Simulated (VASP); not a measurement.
# SrMo (Cmcm) in VASP: further runs, part 2 of 2

VASP 6.6.1.

## 3. Relaxation of cell and atoms, PBE

This run uses another cell than the first one, of 30.16 Å³/atom.

INCAR

```
SYSTEM = SrMo
  PREC = Accurate
  ENCUT = 600
  EDIFF = 1E-6
  ISMEAR = 0
  SIGMA = 0.1
  LREAL = .False.
  LASPH = .True.
  NELM = 60
  ALGO = Fast
  ISIF = 3
  LWAVE = .False.
  LCHARG = .False.
  GGA = PE
  IBRION = 2
  NSW = 90
  EDIFFG = -0.04
```

KPOINTS

```
regular mesh
0
Gamma
  4 4 6
  0 0 0
```

POSCAR

```
SrMo
1.0
    2.8196543910     -6.0334084135      0.0000000000
    2.8196543910      6.0334084135      0.0000000000
    0.0000000000      0.0000000000      3.5462856507
Sr Mo
2 2
Direct
    0.6409970489      0.3590029511      0.7500000000
    0.3590029511      0.6409970489      0.2500000000
    0.9352059866      0.0647940134      0.7500000000
    0.0647940134      0.9352059866      0.2500000000
```

Potentials or basis: VASP PAW PBE potentials, release 64 (Sr_sv, Mo_sv).

Launch:

```console
$ cat potpaw_PBE.64/Sr_sv/POTCAR potpaw_PBE.64/Mo_sv/POTCAR > POTCAR
$ mpirun -np 1 vasp_std > vasp.out
```

OUTCAR:

```text
SYSTEM = SrMo
   PREC = Accurate
   ENCUT = 600
   EDIFF = 1E-6
   ISMEAR = 0
   LREAL = .False.
   LASPH = .True.
   NELM = 60
   ISIF = 3
   GGA = PE
   IBRION = 2
   NSW = 90
   EDIFFG = -0.04

 ion  position               nearest neighbor table
   1  0.641  0.359  0.750-   4 3.46   4 3.46   4 3.46   4 3.46   3 3.55   3 3.76   3 3.76   2 3.84
                             2 3.84   2 4.24   2 4.24   2 4.24   2 4.24
   2  0.359  0.641  0.250-   3 3.46   3 3.46   3 3.46   3 3.46   4 3.55   4 3.76   4 3.76   1 3.84
                             1 3.84   1 4.24   1 4.24   1 4.24   1 4.24
   3  0.935  0.065  0.750-   4 2.36   4 2.36   2 3.46   2 3.46   2 3.46   2 3.46   1 3.55   1 3.76
                             1 3.76
   4  0.065  0.935  0.250-   3 2.36   3 2.36   1 3.46   1 3.46   1 3.46   1 3.46   2 3.55   2 3.76
                             2 3.76

  LATTYP: Found a base centered orthorhombic cell.
 ALAT       =     5.6393087820
 B/A-ratio  =     2.1397687719
 C/A-ratio  =     0.6288511213

  Lattice vectors:

 A1 = (   2.8196543910,  -6.0334084135,   0.0000000000)
 A2 = (   2.8196543910,   6.0334084135,   0.0000000000)
 A3 = (   0.0000000000,   0.0000000000,   3.5462856507)

Analysis of symmetry for initial positions (statically):
[... 189 lines left out ...]
  -------------------------------------------------------------------------------------
  Total       -0.5142305     -0.3693197      0.7299647      0.0000000      0.0000000      0.0000000
  in kB       -6.8281985     -4.9040036      9.6928192      0.0000000      0.0000000      0.0000000
  external PRESSURE =      -0.6797943 kB  Pullay stress =       0.0000000 kB
[... 215 lines left out ...]
--------------------------------------- Ionic step        7  -------------------------------------------

 number of electron      47.9999997 magnetization

 Free energy of the ion-electron system (eV)
  ---------------------------------------------------
  ext. energy  EPLUGINS =         0.00000000
  ---------------------------------------------------
  free energy    TOTEN  =       -22.13315614 eV

  energy without entropy =      -22.11584961  energy(sigma->0) =      -22.12450287

 E-fermi :   4.4681     XC(G=0):  -9.5238

 val. band max:        4.4673906644   @ k =   0.2500  -0.0000   0.0000
 cond. band min:       4.4828063446   @ k =   0.0000   0.0000   0.3333
 fundamental gap:      0.0154156802
 Fermi energy:         4.4681431071

 k-point     1 :       0.0000    0.0000    0.0000
  band No.  band energies     occupation
      1     -56.0375      2.00000
      2     -55.5450      2.00000
      3     -30.9780      2.00000
      4     -30.9432      2.00000
      5     -30.7327      2.00000
      6     -30.4213      2.00000
[... 733 lines left out ...]
     27       5.6697      0.00000
     28       5.6697      0.00000

 [... further k-points ...]

------------------------ aborting loop because EDIFF is reached ----------------------------------------

  FORCE on cell =-STRESS in cart. coord.  units (eV):
  Direction    XX          YY          ZZ          XY          YZ          ZX
  --------------------------------------------------------------------------------------
  -------------------------------------------------------------------------------------
  Total       -0.0939974      0.0629831     -0.0003285      0.0000000     -0.0000000      0.0000000
  in kB       -1.2561147      0.8416609     -0.0043897      0.0000000     -0.0000000      0.0000000
  external PRESSURE =      -0.1396145 kB  Pullay stress =       0.0000000 kB
[... 19 lines left out ...]
  FREE ENERGIE OF THE ION-ELECTRON SYSTEM (eV)
  ---------------------------------------------------
  free  energy   TOTEN  =       -22.1331561371 eV

  energy  without entropy=      -22.1158496075  energy(sigma->0) =      -22.12450287

 reached required accuracy - stopping structural energy minimisation
```

OSZICAR:

```text
N       E                     dE             d eps       ncg     rms          rms(c)
DAV:   1     0.470513852739E+03    0.47051E+03   -0.29012E+04  1608   0.179E+03
DAV:   2     0.587875341744E+01   -0.46464E+03   -0.45518E+03  1716   0.459E+02
DAV:   3    -0.221484480345E+02   -0.28027E+02   -0.26717E+02  2576   0.870E+01
[... 82 lines left out ...]
RMM:   5    -0.221331446905E+02    0.30638E-05   -0.39296E-04  2009   0.104E-01    0.110E-01
RMM:   6    -0.221331553874E+02   -0.10697E-04   -0.22757E-04  2199   0.579E-02    0.434E-02
RMM:   7    -0.221331514132E+02    0.39742E-05   -0.87957E-05  2073   0.453E-02    0.182E-02
RMM:   8    -0.221331543373E+02   -0.29241E-05   -0.33344E-05  1985   0.219E-02    0.206E-02
RMM:   9    -0.221331553739E+02   -0.10365E-05   -0.99486E-06  1498   0.113E-02    0.212E-02
RMM:  10    -0.221331561371E+02   -0.76322E-06   -0.53627E-06  1405   0.103E-02
   7 F= -.22133156E+02 E0= -.22124503E+02  d E =-.102193E-02
```

Wall time 22 min (1 thread of Intel Xeon 8259CL, shared host); peak memory 0.36 GiB.

Results:

```
Free energy                           : -22.1332 eV
Relaxed volume                        : 29.97 Å³/atom
Relaxed cell                          : a = 6.574 Å, b = 6.574 Å, c = 3.621 Å, α = 90.00°, β = 90.00°, γ = 129.99°
Space group after relaxing (to 0.1 Å) : Cmcm (No. 63)
Energy gained by relaxing             : 3.6 meV/atom
Ionic steps                           : 7
Pressure after relaxing               : 0.0 GPa
Largest force after relaxing          : 0.032 eV/Å
Band gap on the k mesh                : zero (bands 24 and 25 overlap by 0.32 eV)
```

Forces on the atoms (eV/Å):
```
Sr   0.000  0.032  0.000
Sr   0.000 -0.032  0.000
Mo   0.000 -0.003  0.000
Mo   0.000  0.003  0.000
```

The path:
| step | energy change (eV) | largest force (eV/Å) | pressure (GPa) | volume (Å³) |
| --- | --- | --- | --- | --- |
| 1 | 0.0000 | 0.0687 | -0.07 | 120.66 |
| 2 | -0.0081 | 0.1403 | -0.29 | 120.43 |
| 3 | -0.0095 | 0.2623 | -0.42 | 120.28 |
| 4 | -0.0132 | 0.0719 | 0.10 | 119.35 |
| 5 | -0.0132 | 0.0544 | 0.15 | 119.26 |
| 6 | -0.0137 | 0.0421 | 0.10 | 119.49 |
| 7 | -0.0142 | 0.0321 | -0.01 | 119.89 |

Final structure:
```cif
data_structure
_symmetry_space_group_name_H-M 'P 1'
_symmetry_Int_Tables_number 1
_cell_length_a 6.5735
_cell_length_b 6.5735
_cell_length_c 3.6214
_cell_angle_alpha 90.000
_cell_angle_beta 90.000
_cell_angle_gamma 129.989
_cell_volume 119.89
loop_
_atom_site_label
_atom_site_type_symbol
_atom_site_fract_x
_atom_site_fract_y
_atom_site_fract_z
_atom_site_occupancy
Sr1 Sr 0.64043 0.35957 0.75000 1
Sr2 Sr 0.35957 0.64043 0.25000 1
Mo1 Mo 0.93570 0.06430 0.75000 1
Mo2 Mo 0.06430 0.93570 0.25000 1
```

Levels at points of the mesh, in eV from the Fermi level:
| k point | band 21 | band 22 | band 23 | band 24 | band 25 | band 26 | band 27 | band 28 |
| --- | --- | --- | --- | --- | --- | --- | --- | --- |
| (0.00, 0.00, 0.00) | -1.18 | -1.16 | -0.95 | -0.11 | 0.21 | 0.27 | 1.42 | 1.81 |
| (0.50, 0.00, 0.00) | -1.67 | -1.29 | -1.24 | -1.06 | 0.25 | 0.79 | 1.22 | 1.32 |
| (0.50, 0.50, 0.00) | -1.79 | -1.52 | -1.19 | 0.30 | 0.35 | 1.05 | 1.40 | 1.53 |
| (0.00, 0.00, 0.50) | -1.19 | -1.19 | -0.47 | -0.47 | 0.11 | 0.11 | 1.42 | 1.42 |
| (0.50, 0.00, 0.50) | -1.33 | -1.33 | -0.25 | -0.25 | 0.80 | 0.80 | 1.20 | 1.20 |
| (0.50, 0.50, 0.50) | -0.88 | -0.88 | -0.47 | -0.47 | 0.22 | 0.22 | 0.33 | 0.33 |

## 4. Relaxation of cell and atoms, PBE

This run uses another cell than the first one, of 27.54 Å³/atom.

INCAR

```
PREC     = Accurate       # precision mode
ENCUT    = 600            # plane-wave cutoff, eV
EDIFF    = 1E-6           # SCF threshold, eV
ISMEAR   = 0              # smearing method
SIGMA    = 0.1            # smearing width, eV
LREAL    = False          # projectors in reciprocal space
LASPH    = True           # aspherical terms in the spheres
NELM     = 100            # most SCF steps
ALGO     = Normal         # electronic algorithm
ISIF     = 3              # what is computed and relaxed
LWAVE    = False          # write WAVECAR
LCHARG   = False          # write CHGCAR
GGA      = PE             # functional
IBRION   = 2              # ionic algorithm
NSW      = 90             # ionic steps
EDIFFG   = -0.04          # ionic threshold
```

KPOINTS

```
Automatic mesh
0
Gamma
  4 4 4
```

POSCAR

```
SrMo
1.0
    2.3955114825     -5.6338881162      0.0000000000
    2.3955114825      5.6338881162      0.0000000000
    0.0000000000      0.0000000000      4.0812417849
Sr Mo
2 2
Direct
    0.6400000000      0.3600000000      0.2500000000
    0.3600000000      0.6400000000      0.7500000000
    0.9300000000      0.0700000000      0.2500000000
    0.0700000000      0.9300000000      0.7500000000
```

Launch:

```console
$ cat potpaw_PBE.64/Sr_sv/POTCAR potpaw_PBE.64/Mo_sv/POTCAR > POTCAR
$ mpirun -np 1 vasp_std > vasp.out
```

Wall time 34 min (1 thread of Intel Xeon 8259CL, shared host); peak memory 0.34 GiB.

Results (log left out):

```yaml
Free_energy: -22.0787 eV
Relaxed_volume: 30.38 Å³/atom
Relaxed_cell: a = 6.674 Å, b = 6.674 Å, c = 3.564 Å, α = 90.00°, β = 90.00°, γ = 130.04°
Space_group_after_relaxing_to_0.1_Å: Cmcm (No. 63)
Energy_gained_by_relaxing: 216.2 meV/atom
Ionic_steps: 20
Pressure_after_relaxing: -0.1 GPa
Largest_force_after_relaxing: 0.028 eV/Å
Band_gap_on_the_k_mesh: zero (bands 24 and 25 overlap by 0.37 eV)
```

Forces on the atoms (eV/Å):
```
Sr   0.000 -0.028  0.000
Sr   0.000  0.028  0.000
Mo   0.000  0.007  0.000
Mo   0.000 -0.007  0.000
```

Step by step:
| step | energy change (eV) | largest force (eV/Å) | pressure (GPa) | volume (Å³) |
| --- | --- | --- | --- | --- |
| 1 | 0.0000 | 2.2016 | 0.95 | 110.16 |
| 2 | -0.5439 | 0.5021 | 3.62 | 112.48 |
| 3 | -0.5465 | 0.7530 | 3.96 | 112.64 |
| 4 | -0.7273 | 0.3159 | -1.04 | 125.60 |
| 5 | -0.7273 | 0.3117 | -1.09 | 125.72 |
| 6 | -0.7990 | 0.3210 | -0.82 | 125.52 |
| 7 | -0.8259 | 0.1839 | -0.61 | 125.25 |
| 8 | -0.8286 | 0.1027 | -0.52 | 125.10 |
| 9 | -0.8411 | 0.3597 | 0.29 | 122.82 |
| 10 | -0.8428 | 0.4971 | 0.74 | 121.65 |
| 11 | -0.8480 | 0.4096 | 0.68 | 121.33 |
| 12 | -0.8585 | 0.1596 | 0.54 | 120.36 |
| 13 | -0.8535 | 0.3025 | 0.36 | 118.39 |
| 14 | -0.8609 | 0.0768 | 0.48 | 119.66 |
| 15 | -0.8623 | 0.0703 | 0.28 | 120.18 |
| 16 | -0.8634 | 0.0939 | -0.09 | 121.12 |
| 17 | -0.8640 | 0.0569 | -0.04 | 121.24 |
| 18 | -0.8642 | 0.0559 | 0.01 | 121.33 |
| 19 | -0.8644 | 0.0486 | -0.02 | 121.38 |
| 20 | -0.8648 | 0.0275 | -0.11 | 121.52 |

Final structure:
```
Sr Mo
1.0
     2.81847   -6.04959    0.00000
     2.81847    6.04959    0.00000
     0.00000    0.00000    3.56361
Sr Mo
2 2
Direct
  0.64028 0.35972 0.25000
  0.35972 0.64028 0.75000
  0.93534 0.06466 0.25000
  0.06466 0.93534 0.75000
```

Levels at points of the mesh, in eV from the Fermi level:
```
           k point  band 22  band 23  band 24  band 25  band 26  band 27
(0.00, 0.00, 0.00)    -1.10    -0.99    -0.16     0.13     0.14     1.27
(0.50, 0.00, 0.00)    -1.41    -1.31    -1.01     0.11     0.71     1.13
(0.50, 0.50, 0.00)    -1.62    -1.12     0.27     0.33     0.95     1.23
(0.00, 0.00, 0.50)    -1.22    -0.55    -0.55     0.07     0.07     1.42
(0.50, 0.00, 0.50)    -1.37    -0.32    -0.32     0.81     0.81     1.12
(0.50, 0.50, 0.50)    -0.90    -0.50    -0.50     0.16     0.16     0.34
```

Caveat: the k points lie up to 0.44 Å⁻¹ apart in the final cell.

## 5. The runs side by side

```csv
task,cell,k mesh,cutoff (eV),gap on the mesh (eV),pressure (GPa),relaxed volume (Å³/atom),largest force (eV/Å)
single point,"a = 6.578, b = 6.578, c = 3.625 Å, angles 90.0, 90.0, 130.2°, 4 atoms, atomic positions A",4 × 4 × 6,520,none,0.2,-,0.07
relaxation of cell and atoms,"relaxed from a = 6.660, b = 6.660, c = 3.546 Å, angles 90.0, 90.0, 129.9°, 4 atoms, atomic positions B",4 × 4 × 6,600,none,0.0,29.97,0.03
relaxation of cell and atoms,"relaxed from a = 6.122, b = 6.122, c = 4.081 Å, angles 90.0, 90.0, 133.9°, 4 atoms, atomic positions C",4 × 4 × 4,600,none,-0.1,30.38,0.03
```

Alike in all rows: level PBE; potentials or basis VASP PAW PBE potentials, release 64 (Sr_sv, Mo_sv); no spin polarisation; smearing gaussian 0.1 eV.

Caveats: some runs use coarse meshes.

Absolute energies hang on the potentials; compare differences alone.

The gap in the log of VASP goes by the Fermi energy; the results here count the filled bands.